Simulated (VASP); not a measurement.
# CrGaPd3 (Pm-3m) in VASP: notebook, part 2 of 2

VASP 6.6.1. The steps go on from the part before.

## Step 4: Single point, PBE

Contents of INCAR:

```
PREC = Accurate
ENCUT = 520
EDIFF = 1E-6
ISMEAR = 0
SIGMA = 0.1
LREAL = F
LASPH = T
NELM = 100
ALGO = Fast
ISIF = 2
LWAVE = F
LCHARG = F
GGA = PE
NBANDS = 36
```

Contents of KPOINTS:

```
regular mesh
0
Gamma
  8 8 8
```

Contents of POSCAR:

```
CrGaPd3
1.0
    4.5912053381      0.0000000000      0.0000000000
    0.0000000000      4.5912053381      0.0000000000
    0.0000000000      0.0000000000      4.5912053381
Cr Ga Pd
1 1 3
Direct
    0.5000000000      0.5000000000      0.5000000000
    0.0000000000      0.0000000000      0.0000000000
    0.0000000000      0.5000000000      0.5000000000
    0.5000000000      0.0000000000      0.5000000000
    0.5000000000      0.5000000000      0.0000000000
```

Potentials or basis: VASP PAW PBE potentials, release 64 (Cr_pv, Ga_d, Pd).

Launch:

```sh
$ cat potpaw_PBE.64/Cr_pv/POTCAR potpaw_PBE.64/Ga_d/POTCAR potpaw_PBE.64/Pd/POTCAR > POTCAR
$ mpirun -np 1 vasp_std > vasp.out
```

OUTCAR:

```text
PREC = Accurate
   ENCUT = 520
   EDIFF = 1E-6
   ISMEAR = 0
   LREAL = F
   LASPH = T
   NELM = 100
   ISIF = 2
   GGA = PE

 ion  position               nearest neighbor table
   1  0.500  0.500  0.500-   3 2.30   4 2.30   5 2.30   5 2.30   4 2.30   3 2.30
   2  0.000  0.000  0.000-
   3  0.000  0.500  0.500-   1 2.30   1 2.30   5 3.25   5 3.25   4 3.25   4 3.25   4 3.25   5 3.25
                             5 3.25   4 3.25
   4  0.500  0.000  0.500-   1 2.30   1 2.30   5 3.25   5 3.25   3 3.25   3 3.25   5 3.25   5 3.25
[... 1144 lines left out ...]
  --------------------------------------------------------------------------------------
  -------------------------------------------------------------------------------------
  Total       -0.0210757     -0.0210757     -0.0210757      0.0000000      0.0000000      0.0000000
  in kB       -0.3489087     -0.3489087     -0.3489087      0.0000000      0.0000000      0.0000000
  external PRESSURE =      -0.3489087 kB  Pullay stress =       0.0000000 kB

 VOLUME and BASIS-vectors are now :
 -----------------------------------------------------------------------------
  energy-cutoff  :      520.00
  volume of cell :       96.78
      direct lattice vectors                 reciprocal lattice vectors
     4.591205338  0.000000000  0.000000000     0.217807727  0.000000000  0.000000000
     0.000000000  4.591205338  0.000000000     0.000000000  0.217807727  0.000000000
     0.000000000  0.000000000  4.591205338     0.000000000  0.000000000  0.217807727

 POSITION                                       TOTAL-FORCE (eV/Angst)
 -----------------------------------------------------------------------------------
      2.29560      2.29560      2.29560         0.000000      0.000000      0.000000
      0.00000      0.00000      0.00000         0.000000      0.000000      0.000000
      0.00000      2.29560      2.29560         0.000000      0.000000      0.000000
      2.29560      0.00000      2.29560         0.000000      0.000000      0.000000
      2.29560      2.29560      0.00000         0.000000      0.000000      0.000000
 -----------------------------------------------------------------------------------
    total drift:                                0.000000      0.000000      0.000000

  FREE ENERGIE OF THE ION-ELECTRON SYSTEM (eV)
  ---------------------------------------------------
  free  energy   TOTEN  =       -24.1767439251 eV

  energy  without entropy=      -24.1540786926  energy(sigma->0) =      -24.16541131
```

stdout:

```text
POSCAR found type information on POSCAR CrGaPd
 POSCAR found :  3 types and       5 ions
 scaLAPACK will be used
 LDA part: xc-table for (Slater+PW92), standard interpolation
 POSCAR, INCAR and KPOINTS ok, starting setup
 FFT: planning ... GRIDC
 FFT: planning ... GRID_SOFT
 FFT: planning ... GRID
 WAVECAR not read
 entering main loop
WARNING in EDDRMM: call to ZHEGV failed, returncode =   8  4     36
```

It took 78 s on 1 thread of AMD EPYC 9R45 (Zen 5), shared host; peak memory 0.25 GiB.

What came out:

```yaml
Free_energy: -24.1767 eV
Pressure: 0.0 GPa
Band_gap_on_the_k_mesh: zero (an odd number of electrons rules out a gap without spin polarisation)
```

Caveat: the run has no spin polarisation.

## Step 5: Single point, PBE, collinear spin, ferromagnetic start

This run uses another cell than the first one, of 13.66 Å³/atom.

Contents of INCAR:

```
  PREC = Accurate
  ENCUT = 520
  EDIFF = 1E-6
  ISMEAR = 0
  SIGMA = 0.1
  LREAL = False
  LASPH = True
  NELM = 150
  ALGO = Normal
  ISIF = 2
  LWAVE = False
  LCHARG = False
  ISPIN = 2
  MAGMOM = 3 0 0 0 0
  LORBIT = 11
  LMAXMIX = 4
  GGA = PE
  NBANDS = 40
```

Contents of KPOINTS:

```
Automatic mesh
0
Gamma
  4 4 4
```

POSCAR: that of step 4 with these lines changed.

```diff
@@ -2,5 +2,5 @@
 1.0
-    4.5912053381      0.0000000000      0.0000000000
-    0.0000000000      4.5912053381      0.0000000000
-    0.0000000000      0.0000000000      4.5912053381
+    4.0874514762      0.0000000000      0.0000000000
+    0.0000000000      4.0874514762      0.0000000000
+    0.0000000000      0.0000000000      4.0874514762
 Cr Ga Pd
```

Launch:

```sh
$ cat potpaw_PBE.64/Cr_pv/POTCAR potpaw_PBE.64/Ga_d/POTCAR potpaw_PBE.64/Pd/POTCAR > POTCAR
$ mpirun -np 1 vasp_std > vasp.out
```

Run time: 23 s. Hardware: 1 thread of AMD EPYC 9R45 (Zen 5), shared host; peak memory 0.18 GiB.

The run converged. Its results:

```
Free energy                                           : -19.6158 eV
Pressure                                              : 74.1 GPa
Net moment                                            : 0.00 μB per cell
Valence electrons inside the program's atomic spheres : Cr 12.27; Ga 11.53; Pd 10.00
```

Levels at points of the mesh, in eV from the Fermi level:
Spin up:
```tsv
k point	band 24	band 25	band 26	band 27	band 28	band 29	band 30	band 31
(0.00, 0.00, 0.00)	-2.10	-0.69	-0.69	-0.69	1.69	1.69	1.85	1.85
(0.50, 0.00, 0.00)	-3.09	-2.65	-0.27	0.91	0.91	1.57	1.84	2.30
(0.50, 0.50, 0.00)	-2.79	-2.45	-1.75	-1.14	-1.11	-1.11	0.42	0.86
(0.50, 0.50, 0.50)	-2.51	-2.51	-2.51	-1.40	-1.40	-0.48	-0.42	-0.05
```
Spin down:
```tsv
k point	band 24	band 25	band 26	band 27	band 28	band 29	band 30	band 31
(0.00, 0.00, 0.00)	-2.10	-0.69	-0.69	-0.69	1.69	1.69	1.85	1.85
(0.50, 0.00, 0.00)	-3.09	-2.65	-0.27	0.91	0.91	1.57	1.84	2.30
(0.50, 0.50, 0.00)	-2.79	-2.45	-1.75	-1.14	-1.11	-1.11	0.42	0.86
(0.50, 0.50, 0.50)	-2.51	-2.51	-2.51	-1.40	-1.40	-0.48	-0.42	-0.05
```

Caveat: the k points lie up to 0.38 Å⁻¹ apart.

## Step 6: Relaxation of cell and atoms, PBE

Contents of INCAR:

```
  PREC = Accurate
  ENCUT = 600
  EDIFF = 1E-7
  ISMEAR = 0
  SIGMA = 0.1
  LREAL = F
  LASPH = T
  NELM = 100
  ALGO = Fast
  ISIF = 3
  LWAVE = F
  LCHARG = F
  GGA = PE
  IBRION = 2
  NSW = 100
  EDIFFG = -0.01
```

Contents of KPOINTS:

```
Automatic mesh
0
Gamma
  8 8 8
```

POSCAR: that of step 5 with these lines changed.

```diff
@@ -2,5 +2,5 @@
 1.0
-    4.0874514762      0.0000000000      0.0000000000
-    0.0000000000      4.0874514762      0.0000000000
-    0.0000000000      0.0000000000      4.0874514762
+    4.5894088397      0.0000000000      0.0000000000
+    0.0000000000      4.5894088397      0.0000000000
+    0.0000000000      0.0000000000      4.5894088397
 Cr Ga Pd
```

Potentials or basis: VASP PAW PBE potentials, release 64 (Cr_pv, Ga_d, Pd).

Launch:

```sh
$ cat potpaw_PBE.64/Cr_pv/POTCAR potpaw_PBE.64/Ga_d/POTCAR potpaw_PBE.64/Pd/POTCAR > POTCAR
$ mpirun -np 1 vasp_std > vasp.out
```

OUTCAR:

```text
PREC = Accurate
   ENCUT = 600
   EDIFF = 1E-7
   ISMEAR = 0
   LREAL = F
   LASPH = T
   NELM = 100
   ISIF = 3
   GGA = PE
   IBRION = 2
   NSW = 100
   EDIFFG = -0.01

 ion  position               nearest neighbor table
   1  0.500  0.500  0.500-   3 2.29   4 2.29   5 2.29   5 2.29   4 2.29   3 2.29
   2  0.000  0.000  0.000-
   3  0.000  0.500  0.500-   1 2.29   1 2.29   5 3.25   5 3.25   4 3.25   4 3.25   4 3.25   5 3.25
                             5 3.25   4 3.25
   4  0.500  0.000  0.500-   1 2.29   1 2.29   5 3.25   5 3.25   3 3.25   3 3.25   5 3.25   5 3.25
                             3 3.25   3 3.25
   5  0.500  0.500  0.000-   1 2.29   1 2.29   4 3.25   3 3.25   3 3.25   4 3.25   4 3.25   4 3.25
                             3 3.25   3 3.25

  LATTYP: Found a simple cubic cell.
 ALAT       =     4.5894088397

  Lattice vectors:

 A1 = (   4.5894088397,   0.0000000000,   0.0000000000)
 A2 = (   0.0000000000,   4.5894088397,   0.0000000000)
 A3 = (   0.0000000000,   0.0000000000,   4.5894088397)

Analysis of symmetry for initial positions (statically):
=====================================================================
 Subroutine PRICEL returns:
 Original cell was already a primitive cell.

 Routine SETGRP: Setting up the symmetry group for a
 simple cubic supercell.

 Subroutine GETGRP returns: Found 48 space group operations
 (whereof 48 operations were pure point group operations)
 out of a pool of 48 trial point group operations.

The static configuration has the point symmetry O_h .

Analysis of symmetry for dynamics (positions and initial velocities):
=====================================================================
 Subroutine PRICEL returns:
 Original cell was already a primitive cell.

 Routine SETGRP: Setting up the symmetry group for a
 simple cubic supercell.

 Subroutine GETGRP returns: Found 48 space group operations
 (whereof 48 operations were pure point group operations)
 out of a pool of 48 trial point group operations.

The dynamic configuration has the point symmetry O_h .

 Subroutine INISYM returns: Found 48 space group operations
 (whereof 48 operations are pure point group operations),
 and found     1 'primitive' translations

----------------------------------------------------------------------------------------

                                     Primitive cell

  volume of cell :      96.6652

  direct lattice vectors                    reciprocal lattice vectors
     4.589408840  0.000000000  0.000000000     0.217892987  0.000000000  0.000000000
     0.000000000  4.589408840  0.000000000     0.000000000  0.217892987  0.000000000
     0.000000000  0.000000000  4.589408840     0.000000000  0.000000000  0.217892987

  length of vectors
     4.589408840  4.589408840  4.589408840     0.217892987  0.217892987  0.217892987
[... 117 lines left out ...]
   LRPA    =     F    only Hartree local field effects (RPA)
 conjugate gradient relaxation of ions
 non-spin polarized calculation
 RMM-DIIS sequential band-by-band and
 Gauss-broadening in eV      SIGMA  =   0.10
  energy-cutoff  :      600.00
  volume of cell :       96.67
 maximum number of plane-waves:      3242
 NGX is ok and might be reduce to    40
   NGX = 19   NGY = 19   NGZ = 19

--------------------------------------- Ionic step        1  -------------------------------------------

 number of electron      54.9999997 magnetization

 Free energy of the ion-electron system (eV)
  ---------------------------------------------------
  ext. energy  EPLUGINS =         0.00000000
  ---------------------------------------------------
  free energy    TOTEN  =       -24.17589135 eV

  energy without entropy =      -24.15328734  energy(sigma->0) =      -24.16458935

------------------------ aborting loop because EDIFF is reached ----------------------------------------

  FORCE on cell =-STRESS in cart. coord.  units (eV):
  Direction    XX          YY          ZZ          XY          YZ          ZX
  --------------------------------------------------------------------------------------
  -------------------------------------------------------------------------------------
  Total        0.0507622      0.0507622      0.0507622     -0.0000000      0.0000000     -0.0000000
  in kB        0.8413576      0.8413576      0.8413576     -0.0000000      0.0000000     -0.0000000
  external PRESSURE =       0.8413576 kB  Pullay stress =       0.0000000 kB

 VOLUME and BASIS-vectors are now :
 -----------------------------------------------------------------------------
  energy-cutoff  :      600.00
  volume of cell :       96.67
      direct lattice vectors                 reciprocal lattice vectors
     4.589408840  0.000000000  0.000000000     0.217892987  0.000000000  0.000000000
     0.000000000  4.589408840  0.000000000     0.000000000  0.217892987  0.000000000
     0.000000000  0.000000000  4.589408840     0.000000000  0.000000000  0.217892987

 POSITION                                       TOTAL-FORCE (eV/Angst)
 -----------------------------------------------------------------------------------
      2.29470      2.29470      2.29470         0.000000      0.000000      0.000000
      0.00000      0.00000      0.00000         0.000000      0.000000      0.000000
      0.00000      2.29470      2.29470         0.000000      0.000000      0.000000
      2.29470      0.00000      2.29470         0.000000      0.000000      0.000000
      2.29470      2.29470      0.00000         0.000000      0.000000      0.000000
 -----------------------------------------------------------------------------------
    total drift:                               -0.000000      0.000000     -0.000000

  FREE ENERGIE OF THE ION-ELECTRON SYSTEM (eV)
  ---------------------------------------------------
  free  energy   TOTEN  =       -24.1758913539 eV

  energy  without entropy=      -24.1532873391  energy(sigma->0) =      -24.16458935

--------------------------------------- Ionic step        2  -------------------------------------------

 number of electron      54.9999998 magnetization

 Free energy of the ion-electron system (eV)
  ---------------------------------------------------
  ext. energy  EPLUGINS =         0.00000000
  ---------------------------------------------------
  free energy    TOTEN  =       -24.17587663 eV

  energy without entropy =      -24.15319116  energy(sigma->0) =      -24.16453389

 E-fermi :   6.2601     XC(G=0): -11.1065

 val. band max:        6.2381338437   @ k =   0.5000   0.2500   0.2500
 cond. band min:       6.3159513492   @ k =   0.3750   0.3750   0.1250
 fundamental gap:      0.0778175055
 Fermi energy:         6.2601068104

 k-point     1 :       0.0000    0.0000    0.0000
  band No.  band energies     occupation
      1     -37.1520      2.00000
      2     -37.1520      2.00000
      3     -37.1520      2.00000
      4      -8.3631      2.00000
      5      -8.3631      2.00000
      6      -8.3609      2.00000
[... 853 lines left out ...]
     32       6.8837      0.00000
     33       8.9457      0.00000

 [... further k-points ...]
[... 5 lines left out ...]
  --------------------------------------------------------------------------------------
  -------------------------------------------------------------------------------------
  Total       -0.0485319     -0.0485319     -0.0485319     -0.0000000      0.0000000      0.0000000
  in kB       -0.8032117     -0.8032117     -0.8032117     -0.0000000      0.0000000      0.0000000
  external PRESSURE =      -0.8032117 kB  Pullay stress =       0.0000000 kB

 VOLUME and BASIS-vectors are now :
 -----------------------------------------------------------------------------
  energy-cutoff  :      600.00
  volume of cell :       96.81
      direct lattice vectors                 reciprocal lattice vectors
     4.591656643 -0.000000000 -0.000000000     0.217786319  0.000000000 -0.000000000
    -0.000000000  4.591656643 -0.000000000     0.000000000  0.217786319 -0.000000000
     0.000000000  0.000000000  4.591656643     0.000000000  0.000000000  0.217786319

 POSITION                                       TOTAL-FORCE (eV/Angst)
 -----------------------------------------------------------------------------------
      2.29583      2.29583      2.29583        -0.000000      0.000000      0.000000
      0.00000      0.00000      0.00000        -0.000000     -0.000000     -0.000000
      0.00000      2.29583      2.29583         0.000000      0.000000     -0.000000
      2.29583      0.00000      2.29583         0.000000      0.000000     -0.000000
      2.29583      2.29583     -0.00000         0.000000      0.000000     -0.000000
 -----------------------------------------------------------------------------------
    total drift:                               -0.000000      0.000000     -0.000000

  FREE ENERGIE OF THE ION-ELECTRON SYSTEM (eV)
  ---------------------------------------------------
  free  energy   TOTEN  =       -24.1758766256 eV

  energy  without entropy=      -24.1531911615  energy(sigma->0) =      -24.16453389

 reached required accuracy - stopping structural energy minimisation
```

OSZICAR:

```text
N       E                     dE             d eps       ncg     rms          rms(c)
DAV:   1     0.543753511131E+03    0.54375E+03   -0.30028E+04  2511   0.235E+03
[... 36 lines left out ...]
RMM:   5    -0.241758760182E+02    0.24613E-04   -0.15166E-04  2822   0.618E-02    0.103E-02
RMM:   6    -0.241758757012E+02    0.31694E-06   -0.38162E-05  3062   0.325E-02    0.578E-03
RMM:   7    -0.241758756591E+02    0.42105E-07   -0.10482E-05  2745   0.193E-02    0.313E-03
RMM:   8    -0.241758761345E+02   -0.47532E-06   -0.36804E-06  2675   0.756E-03    0.113E-03
RMM:   9    -0.241758764578E+02   -0.32331E-06   -0.12644E-06  2030   0.469E-03    0.588E-04
RMM:  10    -0.241758766408E+02   -0.18298E-06   -0.53651E-07  1583   0.283E-03    0.216E-04
RMM:  11    -0.241758766256E+02    0.15141E-07   -0.25201E-07  1438   0.212E-03
   2 F= -.24175877E+02 E0= -.24164534E+02  d E =0.147282E-04
```

CONTCAR:

```text
CrGaPd3
   1.00000000000000
     4.5916566425659804   -0.0000000000000000   -0.0000000000000000
    -0.0000000000000000    4.5916566425659804   -0.0000000000000000
     0.0000000000000000    0.0000000000000000    4.5916566425659804
  Cr              Ga              Pd
     1     1     3
Direct
     0.5000000000000000    0.5000000000000000    0.5000000000000000
     0.0000000000000000    0.0000000000000000    0.0000000000000000
     0.0000000000000000    0.5000000000000000    0.5000000000000000
     0.5000000000000000    0.0000000000000000    0.5000000000000000
     0.5000000000000000    0.5000000000000000    0.0000000000000000

  0.00000000E+00  0.00000000E+00  0.00000000E+00
  0.00000000E+00  0.00000000E+00  0.00000000E+00
  0.00000000E+00  0.00000000E+00  0.00000000E+00
  0.00000000E+00  0.00000000E+00  0.00000000E+00
  0.00000000E+00  0.00000000E+00  0.00000000E+00
```

Run time: 3.5 min. Hardware: 1 thread of AMD EPYC 9R45 (Zen 5), shared host; peak memory 0.31 GiB.

Results:

```
Free energy                           : -24.1759 eV
Relaxed volume                        : 19.36 Å³/atom
Relaxed cell                          : a = 4.592 Å, b = 4.592 Å, c = 4.592 Å, α = 90.00°, β = 90.00°, γ = 90.00°
Space group after relaxing (to 0.1 Å) : Pm-3m (No. 221)
Ionic steps                           : 2
Pressure after relaxing               : -0.1 GPa
Band gap on the k mesh                : zero (an odd number of electrons rules out a gap without spin polarisation)
```

Final structure:
```
Cr Ga Pd
1.0
     4.59166    0.00000    0.00000
     0.00000    4.59166    0.00000
     0.00000    0.00000    4.59166
Cr Ga Pd
1 1 3
Direct
  0.50000 0.50000 0.50000
  0.00000 0.00000 0.00000
  0.00000 0.50000 0.50000
  0.50000 0.00000 0.50000
  0.50000 0.50000 0.00000
```

Caveat: the run has no spin polarisation. Spin polarisation is off, so any magnetic state and its effect on volume and gap are missing.

## Step 7: Overview

```csv
task,cell,k mesh,cutoff (eV),gap on the mesh (eV),pressure (GPa),relaxed volume (Å³/atom)
single point,"a = 4.589 Å, 5 atoms",4 × 4 × 4,520,none,0.0,-
relaxation of cell and atoms,"relaxed from a = 4.087 Å, 5 atoms",4 × 4 × 4,600,none,0.1,19.29
single point,"a = 4.591 Å, 5 atoms",8 × 8 × 8,520,none,0.0,-
relaxation of cell and atoms,"relaxed from a = 4.589 Å, 5 atoms",8 × 8 × 8,600,none,-0.1,19.36
```

Alike in all rows: level PBE; potentials or basis VASP PAW PBE potentials, release 64 (Cr_pv, Ga_d, Pd); no spin polarisation; smearing gaussian 0.1 eV.

Caveats: some runs use coarse meshes; the run has no spin polarisation; the volume moved by over 15 % at a fixed basis, so the end points are rough (at least some runs).

Total energies depend on the potentials used, so only differences within one code and one set of settings carry meaning.
